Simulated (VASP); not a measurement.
# HfH2 (I4/mmm) in VASP: single point with r2SCAN

Aim: the single point of HfH2 with r2SCAN.

Program: VASP 6.6.1. These are calculated values, not measurements. Logs are shortened: lines on timing, memory, paths and dates and some standing lists are left out, and cuts for length are marked.

## Step 1: The cell of the first run

The structure is tetragonal, space group I4/mmm (No. 139). The conventional cell has a = 3.467 Å, b = 3.467 Å, c = 4.302 Å, α = 90.00°, β = 90.00°, γ = 90.00°. Within 2.7 Å of Hf (site symmetry 4/mmm) lie 8 H at 2.04 Å. Within 2.7 Å of H (site symmetry -4m2) lie 4 Hf at 2.04 Å and 6 H at 2.15 to 2.45 Å.

## Step 2: Single point, r2SCAN

File POSCAR:

```
HfH2
1.0
   -1.7334052970      1.7334052970      2.1508541059
    1.7334052970     -1.7334052970      2.1508541059
    1.7334052970      1.7334052970     -2.1508541059
Hf H
1 2
Direct
    0.0000000000      0.0000000000      0.0000000000
    0.2500000000      0.7500000000      0.5000000000
    0.7500000000      0.2500000000      0.5000000000
```

File INCAR.step1:

```
PREC     = Accurate       # precision mode
ENCUT    = 550            # plane-wave cutoff, eV
ISMEAR   = 0              # smearing method
SIGMA    = 0.1            # smearing width, eV
LREAL    = F              # projectors in reciprocal space
LASPH    = T              # aspherical terms in the spheres
NELM     = 120            # most SCF steps
NBANDS   = 13             # bands
GGA      = PE             # functional
ALGO     = Normal         # electronic algorithm
EDIFF    = 1E-5           # SCF threshold, eV
LWAVE    = T              # write WAVECAR
LCHARG   = F              # write CHGCAR
GGA_COMPAT= F
```

File INCAR.step2:

```
PREC     = Accurate       # precision mode
ENCUT    = 550            # plane-wave cutoff, eV
EDIFF    = 1E-6           # SCF threshold, eV
ISMEAR   = 0              # smearing method
SIGMA    = 0.1            # smearing width, eV
LREAL    = F              # projectors in reciprocal space
LASPH    = T              # aspherical terms in the spheres
NELM     = 120            # most SCF steps
ALGO     = Normal         # electronic algorithm
ISIF     = 2              # what is computed and relaxed
LWAVE    = F              # write WAVECAR
LCHARG   = F              # write CHGCAR
METAGGA  = R2SCAN         # meta-GGA
LMIXTAU  = T            
NBANDS   = 13             # bands
ISTART   = 1            
GGA_COMPAT= F
```

File KPOINTS:

```
Automatic mesh
0
Gamma
  18 18 18
```

Potentials or basis: VASP PAW PBE potentials, release 64 (Hf_pv, H).

Command:

```
$ cat potpaw_PBE.64/Hf_pv/POTCAR potpaw_PBE.64/H/POTCAR > POTCAR
$ cp INCAR.step1 INCAR
$ mpirun -np 1 vasp_std > vasp.out
$ cp INCAR.step2 INCAR
$ mpirun -np 1 vasp_std > vasp.out
```

OUTCAR:

```text
PREC = Accurate
   ENCUT = 550
   EDIFF = 1E-6
   ISMEAR = 0
   LREAL = F
   LASPH = T
   NELM = 120
   ISIF = 2
   METAGGA = R2SCAN
   ISTART = 1

 ion  position               nearest neighbor table
   1  0.000  0.000  0.000-   3 2.04   2 2.04   2 2.04   3 2.04   2 2.04   3 2.04   3 2.04   2 2.04

   2  0.250  0.750  0.500-   1 2.04   1 2.04   1 2.04   1 2.04
   3  0.750  0.250  0.500-   1 2.04   1 2.04   1 2.04   1 2.04

  LATTYP: Found a body centered tetragonal cell.
 ALAT       =     3.4668105940
 C/A-ratio  =     1.2408258528

  Lattice vectors:

 A1 = (  -1.7334052970,   1.7334052970,   2.1508541059)
 A2 = (   1.7334052970,  -1.7334052970,   2.1508541059)
 A3 = (   1.7334052970,   1.7334052970,  -2.1508541059)

Analysis of symmetry for initial positions (statically):
=====================================================================
 Subroutine PRICEL returns:
 Original cell was already a primitive cell.

 Routine SETGRP: Setting up the symmetry group for a
 body centered tetragonal supercell.

 Subroutine GETGRP returns: Found 16 space group operations
 (whereof 16 operations were pure point group operations)
 out of a pool of 16 trial point group operations.

The static configuration has the point symmetry D_4h.

Analysis of symmetry for dynamics (positions and initial velocities):
=====================================================================
 Subroutine PRICEL returns:
 Original cell was already a primitive cell.

 Routine SETGRP: Setting up the symmetry group for a
 body centered tetragonal supercell.

 Subroutine GETGRP returns: Found 16 space group operations
 (whereof 16 operations were pure point group operations)
 out of a pool of 16 trial point group operations.

The dynamic configuration has the point symmetry D_4h.

 Subroutine INISYM returns: Found 16 space group operations
 (whereof 16 operations are pure point group operations),
 and found     1 'primitive' translations

----------------------------------------------------------------------------------------

                                     Primitive cell

  volume of cell :      25.8506

  direct lattice vectors                    reciprocal lattice vectors
    -1.733405297  1.733405297  2.150854106     0.000000000  0.288449563  0.232465791
     1.733405297 -1.733405297  2.150854106     0.288449563  0.000000000  0.232465791
     1.733405297  1.733405297 -2.150854106     0.288449563  0.288449563  0.000000000

  length of vectors
     3.261220819  3.261220819  3.261220819     0.370463890  0.370463890  0.407929284

  position of ions in fractional coordinates (direct lattice)
     0.000000000  0.000000000  0.000000000
     0.250000000  0.750000000  0.500000000
     0.750000000  0.250000000  0.500000000

  ion indices of the primitive-cell ions
   primitive index   ion index
                 1           1
                 2           2
                 3           3

----------------------------------------------------------------------------------------

 KPOINTS: Automatic mesh

Automatic generation of k-mesh.
 Grid dimensions read from file:
 generate k-points for:   18   18   18

 Generating k-lattice:

  Cartesian coordinates                     Fractional coordinates (reciprocal lattice)
     0.000000000  0.016024976  0.012914766     0.055555556 -0.000000000  0.000000000
     0.016024976  0.000000000  0.012914766    -0.000000000  0.055555556  0.000000000
     0.016024976  0.016024976  0.000000000     0.000000000  0.000000000  0.055555556

  Length of vectors
     0.020581327  0.020581327  0.022662738

  Shift w.r.t. Gamma in fractional coordinates (k-lattice)
     0.000000000  0.000000000  0.000000000

 Subroutine IBZKPT returns following result:
 ===========================================

 Found    480 irreducible k-points:

 Following reciprocal coordinates:
            Coordinates               Weight
  0.000000  0.000000  0.000000      1.000000
  0.055556  0.000000  0.000000      8.000000
  0.111111  0.000000  0.000000      8.000000
  0.166667 -0.000000  0.000000      8.000000
  0.222222 -0.000000  0.000000      8.000000
  0.277778  0.000000  0.000000      8.000000
[... 16 lines left out ...]
 -0.277778  0.055556 -0.000000     16.000000
 -0.222222  0.055556 -0.000000     16.000000
 [... further k-points ...]
   k-points           NKPTS =    480   k-points in BZ     NKDIM =    480   number of bands    NBANDS=     13
   number of dos      NEDOS =    301   number of ions     NIONS =      3
   total plane-waves  NPLWV =  21952
   dimension x,y,z NGX =    28 NGY =   28 NGZ =   28
   dimension x,y,z NGXF=    56 NGYF=   56 NGZF=   56
   ions per type =               1   2
   NGX,Y,Z   is equivalent  to a cutoff of  14.27, 14.27, 14.27 a.u.
   NGXF,Y,Z  is equivalent  to a cutoff of  28.55, 28.55, 28.55 a.u.
 SYSTEM =  unknown system
   PREC   = accura    normal or accurate (medium, high low for compatibility)
   ISTART =      1    job   : 0-new  1-cont  2-samecut
   ICHARG =      0    charge: 1-file 2-atom 10-const
   ISPIN  =      1    spin polarized calculation?
   LNONCOLLINEAR =      F non collinear calculations
   LSORBIT =      F    spin-orbit coupling
   LASPH  =      T    aspherical Exc in radial PAW
   ENCUT  =  550.0 eV  40.42 Ry    6.36 a.u.   6.24  6.24  6.24*2*pi/ulx,y,z
   NELM   =    120;   NELMIN=  2; NELMDL=  0     # of ELM steps
   EDIFF  = 0.1E-05   stopping-criterion for ELM
   LREAL  =      F    real-space projection
   EDIFFG = 0.1E-04   stopping-criterion for IOM
   NSW    =      0    number of steps for IOM
   IBRION =     -1    ionic relax: 0-MD 1-quasi-New 2-CG
   NFREE  =      0    steps in history (QN), initial steepest desc. (CG)
   ISIF   =      2    stress and relaxation
   ISYM   =      2    0-nonsym 1-usesym 2-fastsym
   POTIM  = 0.5000    time-step for ionic-motion
   TEBEG  =    0.0;   TEEND  =   0.0 temperature during run
   PSTRESS=    0.0 pullay stress
   NELECT =      12.0000    total number of electrons
   NUPDOWN=      -1.0000    fix difference up-down
   EMIN   =  10.00;   EMAX   =-10.00  energy-range for DOS
   EFERMI =   0.00;   METHOD = LEGACY
   ISMEAR =     0;   SIGMA  =   0.10  broadening in eV -4-tet -1-fermi 0-gaus
   EFERMI_NEDOS =   21; number of points for ismear=-14 and -15
   IALGO  =     38    algorithm
   IMIX   =      4    mixing-type and parameters
     AMIX     =   0.40;   BMIX     =  1.00
     AMIX_MAG =   1.60;   BMIX_MAG =  1.00
  volume/ion in A,a.u.               =       8.62        58.15
  Fermi-wavevector in a.u.,A,eV,Ry     =   1.267588  2.395394 21.861567  1.606780
  Thomas-Fermi vector in A             =   2.400728
   LORBIT       =      0    0 simple, 1 ext, 2 COOP (PROOUT), +10 PAW based schemes
   METAGGA = R2SCAN    functional components
   LHFCALC =     F    Hartree Fock is set to
   AEXX    =    0.0000 exact exchange contribution
   IVDW    =     0    specifies the selected vdW correction
   LEPSILON=     F    determine dielectric tensor
   LRPA    =     F    only Hartree local field effects (RPA)
 non-spin polarized calculation
 Gauss-broadening in eV      SIGMA  =   0.10
  energy-cutoff  :      550.00
  volume of cell :       25.85
 maximum number of plane-waves:       781
 NGX is ok and might be reduce to    28

 number of electron      12.0000000 magnetization

 Free energy of the ion-electron system (eV)
  ---------------------------------------------------
  ext. energy  EPLUGINS =         0.00000000
  ---------------------------------------------------
  free energy    TOTEN  =       -53.68974883 eV

  energy without entropy =      -53.68724187  energy(sigma->0) =      -53.68849535

 E-fermi :   5.5811     XC(G=0): -12.3012

 val. band max:        5.5734504471   @ k =  -0.1111   0.1111   0.1111
 cond. band min:       5.6046622247   @ k =  -0.1667  -0.1667   0.1667
 fundamental gap:      0.0312117776
 Fermi energy:         5.5811223237

 k-point     1 :       0.0000    0.0000    0.0000
  band No.  band energies     occupation
      1     -26.6584      2.00000
      2     -26.6584      2.00000
      3     -26.6038      2.00000
      4      -6.4911      2.00000
      5       3.8368      2.00000
      6       5.0971      2.00000
      7       5.0971      2.00000
      8       6.1632      0.00000
      9       7.4928      0.00000
     10       9.0422      0.00000
     11      16.8698      0.00000
     12      17.4729      0.00000
     13      17.9926      0.00000

 k-point     2 :       0.0556    0.0000    0.0000
  band No.  band energies     occupation
      1     -26.6720      2.00000
      2     -26.6623      2.00000
      3     -26.6111      2.00000
      4      -6.4011      2.00000
      5       3.2239      2.00000
      6       5.1382      2.00000
      7       5.4931      1.78693
      8       6.5289      0.00000
      9       7.4635      0.00000
     10       8.9744      0.00000
     11      16.7518      0.00000
     12      16.8698      0.00000
     13      18.1866      0.00000

 k-point     3 :       0.1111    0.0000    0.0000
  band No.  band energies     occupation
      1     -26.7208      2.00000
      2     -26.6735      2.00000
      3     -26.6219      2.00000
      4      -6.1386      2.00000
      5       2.2915      2.00000
      6       5.2353      2.00000
      7       5.8244      0.00058
      8       7.4193      0.00000
      9       7.5366      0.00000
     10       8.8247      0.00000
     11      15.7892      0.00000
     12      16.8698      0.00000
     13      18.7464      0.00000

 k-point     4 :       0.1667   -0.0000    0.0000
  band No.  band energies     occupation
      1     -26.8033      2.00000
      2     -26.6906      2.00000
      3     -26.6295      2.00000
      4      -5.7269      2.00000
      5       1.4294      2.00000
      6       5.3098      1.99988
      7       6.0910      0.00000
      8       7.4789      0.00000
      9       8.3442      0.00000
     10       9.0523      0.00000
     11      14.9190      0.00000
     12      16.8698      0.00000
     13      19.6161      0.00000

 k-point     5 :       0.2222   -0.0000    0.0000
  band No.  band energies     occupation
      1     -26.9053      2.00000
      2     -26.7114      2.00000
      3     -26.6359      2.00000
      4      -5.2069      2.00000
      5       0.7072      2.00000
      6       5.2776      1.99998
      7       6.3318      0.00000
      8       7.7660      0.00000
      9       8.3407      0.00000
     10      10.0679      0.00000
     11      14.3392      0.00000
     12      16.8697      0.00000
     13      18.3505      0.00000
[... 257 lines left out ...]
 k-point    22 :      -0.3333    0.0556    0.0000
  band No.  band energies     occupation
      1     -27.0745      2.00000
      2     -26.7487      2.00000
      3     -26.6554      2.00000
      4      -4.2460      2.00000
      5      -0.0712      2.00000
      6       4.9858      2.00000
      7       6.4067      0.00000
      8       8.3115      0.00000
      9       9.0027      0.00000
     10      11.0823      0.00000
     11      14.6090      0.00000
     12      15.5591      0.00000
     13      16.8702      0.00000

 k-point    23 :      -0.2778    0.0556   -0.0000
  band No.  band energies     occupation
      1     -26.9748      2.00000
      2     -26.7257      2.00000
      3     -26.6494      2.00000
      4      -4.7932      2.00000
      5       0.3253      2.00000
      6       5.2013      2.00000
      7       6.4180      0.00000
      8       7.7185      0.00000
      9       8.6416      0.00000
     10      10.7205      0.00000
     11      14.4714      0.00000
     12      16.8542      0.00000
     13      16.8886      0.00000

 k-point    24 :      -0.2222    0.0556   -0.0000
  band No.  band energies     occupation
      1     -26.8724      2.00000
      2     -26.7028      2.00000
      3     -26.6418      2.00000
      4      -5.3458      2.00000
      5       0.8998      2.00000
      6       5.3676      1.99747
      7       6.3376      0.00000
      8       7.2976      0.00000
      9       8.4920      0.00000
     10       9.7576      0.00000
     11      14.7693      0.00000
     12      16.8697      0.00000
     13      18.5277      0.00000

 [... further k-points ...]

------------------------ aborting loop because EDIFF is reached ----------------------------------------

  FORCE on cell =-STRESS in cart. coord.  units (eV):
  Direction    XX          YY          ZZ          XY          YZ          ZX
  --------------------------------------------------------------------------------------
  -------------------------------------------------------------------------------------
  Total       -0.1736567     -0.1736567     -0.1433661      0.0000000      0.0000000      0.0000000
  in kB      -10.7629396    -10.7629396     -8.8855788      0.0000000      0.0000000      0.0000000
  external PRESSURE =     -10.1371527 kB  Pullay stress =       0.0000000 kB

 VOLUME and BASIS-vectors are now :
 -----------------------------------------------------------------------------
  energy-cutoff  :      550.00
  volume of cell :       25.85
      direct lattice vectors                 reciprocal lattice vectors
    -1.733405297  1.733405297  2.150854106     0.000000000  0.288449563  0.232465791
     1.733405297 -1.733405297  2.150854106     0.288449563  0.000000000  0.232465791
     1.733405297  1.733405297 -2.150854106     0.288449563  0.288449563  0.000000000

 POSITION                                       TOTAL-FORCE (eV/Angst)
 -----------------------------------------------------------------------------------
      0.00000      0.00000      0.00000        -0.000000     -0.000000     -0.000000
      1.73341      0.00000      1.07543        -0.000000     -0.000000     -0.000000
      0.00000      1.73341      1.07543         0.000000      0.000000      0.000000
 -----------------------------------------------------------------------------------
    total drift:                               -0.000000     -0.000000      0.000000

  FREE ENERGIE OF THE ION-ELECTRON SYSTEM (eV)
  ---------------------------------------------------
  free  energy   TOTEN  =       -53.6897488333 eV

  energy  without entropy=      -53.6872418710  energy(sigma->0) =      -53.68849535
```

Wall time 14 min (1 thread of Intel Xeon (Emerald Rapids), shared host); peak memory 0.32 GiB.

Results:

```yaml
Free_energy: -53.6897 eV
Pressure: -1.0 GPa
Band_gap_on_the_k_mesh: zero (bands 6 and 7 overlap by 0.95 eV)
```

Caveat: the PAW data sets were made with another functional, which shifts forces and pressure a little; spin-orbit coupling is left out, which moves the levels of the heavy elements.

The gap in the log of VASP goes by the Fermi energy; the results here count the filled bands.